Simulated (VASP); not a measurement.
## Er4Cl: single point with PBE

Er4Cl:

```
CELL_PARAMETERS angstrom
5.71368 0.00000 0.00000
0.00000 5.71368 0.00000
0.00000 0.00000 5.71368
ATOMIC_POSITIONS crystal
Er 0.50000 0.00000 0.00000
Er 0.00000 0.50000 0.00000
Er 0.00000 0.00000 0.50000
Er 0.00000 0.00000 0.00000
Cl 0.50000 0.50000 0.50000
```

The cell was generated, and may not be a known phase.

```
Program                : VASP 6.6.1
Task                   : single point
Functional             : PBE
Potentials or basis    : VASP PAW PBE potentials, release 64 (Er_3, Cl), 4f in core
Cutoff                 : 500 eV
k mesh                 : 8 × 8 × 8
Occupations            : gaussian, width 0.1 eV
Spin                   : no spin polarisation
Dipole correction      : no
Further INCAR settings : ALGO = Normal; EDIFF = 1e-06; NBANDS = 30
```

* Pressure: 0.2 GPa
* Band gap on the k mesh: zero (an odd number of electrons rules out a gap without spin polarisation)

Levels at points of the mesh, in eV from the Fermi level:
| k point | band 20 | band 21 | band 22 | band 23 | band 24 | band 25 |
| --- | --- | --- | --- | --- | --- | --- |
| (0.00, 0.00, 0.00) | -1.24 | -0.85 | -0.85 | 0.01 | 0.52 | 0.52 |
| (0.50, 0.00, 0.00) | -0.47 | -0.31 | -0.31 | 0.78 | 0.96 | 0.96 |
| (0.50, 0.50, 0.00) | -0.37 | -0.37 | 0.05 | 0.53 | 0.94 | 1.34 |
| (0.50, 0.50, 0.50) | 0.01 | 0.68 | 0.99 | 0.99 | 0.99 | 1.43 |

Wall time 4.1 min on 1 thread of Intel(R) Xeon(R) 6975P-C (Granite Rapids), with other jobs on the host, peak memory 0.33 GiB.

Caveat: spin-orbit coupling is left out, which moves the levels of the heavy elements; the 4f electrons are frozen in the core, so they carry no moment and show no levels; the run has no spin polarisation. Spin polarisation is off, so any magnetic state and its effect on volume and gap are missing.
